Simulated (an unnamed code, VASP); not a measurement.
## CoNiO2: VASP beside the unnamed code

File INCAR:

```
ALGO = Normal
EDIFF = 1E-6
ENCUT = 700
GGA = PS
GGA_COMPAT = False
ISIF = 2
ISMEAR = -1
ISPIN = 2
LASPH = True
LCHARG = False
LMAXMIX = 4
LORBIT = 11
LREAL = False
LWAVE = False
MAGMOM = 1.26667 2.53333 0 0
NBANDS = 36
NELM = 200
NUPDOWN = 3.8
PREC = Accurate
SIGMA = 0.05
```

Contents of KPOINTS:

```
k-points
0
Gamma
  7 7 5
```

File POSCAR:

```
CoNiO2
1.0
    3.0143330000      0.0000000000      0.0000000000
    0.0000000000      3.0143330000      0.0000000000
    0.0000000000      0.0000000000      4.2222850000
Ni Co O
1 1 2
Direct
    0.0000000000      0.0000000000      0.0000000000
    0.5000000000      0.5000000000      0.5000000000
    0.0000000000      0.0000000000      0.5000000000
    0.5000000000      0.5000000000      0.0000000000
```

input.yaml

```yaml
crystal:
  lattice:
    - [3.014333, 0.0, 0.0]
    - [0.0, 3.014333, 0.0]
    - [0.0, 0.0, 4.222285]
  atoms:
    - { symbol: Ni, position: [0.0, 0.0, 0.0], spin: 1.2666666667 }
    - { symbol: Co, position: [0.5, 0.5, 0.5], spin: 2.5333333333 }
    - { symbol: O, position: [0.0, 0.0, 0.5] }
    - { symbol: O, position: [0.5, 0.5, 0.0] }
hamiltonian:
  xc: pbesol
  pseudopotentials: { kind: paw }
magnetization:
  spin_polarized: true
  initial_magnetization: 3.8
  spin_locking: { lock_magnetization: hard }
kpoints:
  mp_grid: { grid: [7, 7, 5] }
scf:
  occupations: { method: fermi_dirac, width: 0.05 }
  lower_state_search: "off"
output:
  forces: true
  stress: true
  eigenvalues: true
```

Alike in both runs: task single point; functional PBEsol; k mesh 7 × 7 × 5; occupations fermi-dirac, width 0.05 eV; collinear spin; fixed moment 3.8 μB.

|  | VASP | unnamed code |
| --- | --- | --- |
| version | VASP 6.6.1 | unnamed code |
| potentials or method | VASP PAW PBE potentials, release 64 (Ni_sv_GW, Co_sv, O) | unnamed-code PAW |
| plane-wave cutoff (eV) | 700 | 420 |
| valence electrons in the cell | 47 | 47 |

VASP gave:

```
pressure (GPa)                                                : -16.0
traceless stress, the component that is largest in VASP (GPa) : 0.40
net moment per atom (μB)                                      : 0.95
size of the moment on the site where the two differ most (μB) : 2.21
```

Question: Estimate the unnamed code's values.

Answer: Pressure (GPa): -15.0; traceless stress, the component that is largest in VASP (GPa): 0.32; net moment per atom (μB): 0.95; size of the moment on the site where the two differ most (μB): 2.18.

VASP's potentials were made for PBE, not for PBEsol. Site moments also hang on the region over which each program counts them.

Time and hardware:

|  | VASP | unnamed code |
| --- | --- | --- |
| wall time | not given | 4.2 s |
| run on | 1 core | 2 threads |
| processor | Intel Xeon Platinum 8375C (Ice Lake) | AMD EPYC 7R43 (Zen 3) |
| launch command | `mpirun -np 1 vasp_std > vasp.out` | `dft run input.yaml --threads 2 --pin off --max-ram 5632MiB --backend cpu --events-out ev --progress --plain --runs-dir out` |

Each time is that of a single run on a shared host, so it is rough. A run may also have computed things that aren't shown. The unnamed code was a development build. These times show the scale of the cost.
